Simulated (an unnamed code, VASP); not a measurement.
MoS2: VASP beside the unnamed code

INCAR

```
SYSTEM = MoS2
PREC = Accurate ; ENCUT = 520
EDIFF = 1E-6 ; ISMEAR = 1
SIGMA = 0.17 ; LREAL = .FALSE.
LASPH = .TRUE. ; NELM = 100
ALGO = Normal ; ISIF = 2
LWAVE = .FALSE. ; LCHARG = .FALSE.
GGA = PS ; NBANDS = 35
```

The input KPOINTS:

```
Automatic mesh
0
G
  12 12 4
  0 0 0
```

File POSCAR:

```
MoS2
1.0
    3.0906447845      0.0000000000      0.0000000000
   -1.5453223923      2.6765768974      0.0000000000
    0.0000000000      0.0000000000     13.2999717011
Mo S
2 4
Direct
    0.3333333333      0.6666666667      0.2500000000
    0.6666666667      0.3333333333      0.7500000000
    0.3333333333      0.6666666667      0.6259932117
    0.6666666667      0.3333333333      0.1259932117
    0.3333333333      0.6666666667      0.8740067883
    0.6666666667      0.3333333333      0.3740067883
```

Input for the unnamed code:

```yaml
crystal:
  lattice:
    - [3.0906447845, 0.0, 0.0]
    - [-1.5453223923, 2.6765768974, 0.0]
    - [0.0, 0.0, 13.2999717011]
  atoms:
    - { symbol: Mo, position: [0.3333333333, 0.6666666667, 0.25] }
    - { symbol: Mo, position: [0.6666666667, 0.3333333333, 0.75] }
    - { symbol: S, position: [0.3333333333, 0.6666666667, 0.6259932117] }
    - { symbol: S, position: [0.6666666667, 0.3333333333, 0.1259932117] }
    - { symbol: S, position: [0.3333333333, 0.6666666667, 0.8740067883] }
    - { symbol: S, position: [0.6666666667, 0.3333333333, 0.3740067883] }
basis:
  ecutwfc: 420
kpoints:
  mp_grid: { grid: [12, 12, 4] }
hamiltonian:
  xc: pbesol
scf:
  occupations: { method: cold, width: 0.2 }
output:
  forces: true
  stress: true
  eigenvalues: true
```

Alike in both runs: task single point; functional PBEsol; k mesh 12 × 12 × 4; no spin polarisation.

|  | VASP | unnamed code |
| --- | --- | --- |
| version | VASP 6.6.1 | unnamed code |
| potentials or method | VASP PAW PBE potentials, release 64 (Mo_sv, S) | scalar-relativistic, plane waves, PAW |
| plane-wave cutoff (eV) | 520 | 420 |
| occupations | methfessel-paxton of order 1, width 0.17 eV | cold, width 0.2 eV |
| valence electrons in the cell | 52 | 52 |

|  | VASP | unnamed code | unnamed code less VASP |
| --- | --- | --- | --- |
| pressure (GPa) | -4.0 | -4.0 | +0.01 |
| traceless stress, the component that is largest in VASP (GPa) | -8.67 | -8.65 | +0.020 |
| rms of the force components (eV/Å) | 0.596 | 0.598 | +0.0018 |

VASP's potentials were made for PBE, not for PBEsol. Atom by atom the forces differ by 0.002 eV/Å (rms over components).

Time and hardware:

- unnamed code: 4.3 s of wall time on 2 threads of an AMD EPYC 7R43 (Zen 3), started by `dft run input.yaml --threads 2 --pin off --max-ram 4096MiB --backend cpu --events-out ev --progress --plain --runs-dir out`.

Each time is that of a single run on a shared host, so it is rough. A run may also have computed things that aren't shown. The unnamed code was a development build. These times show the scale of the cost.
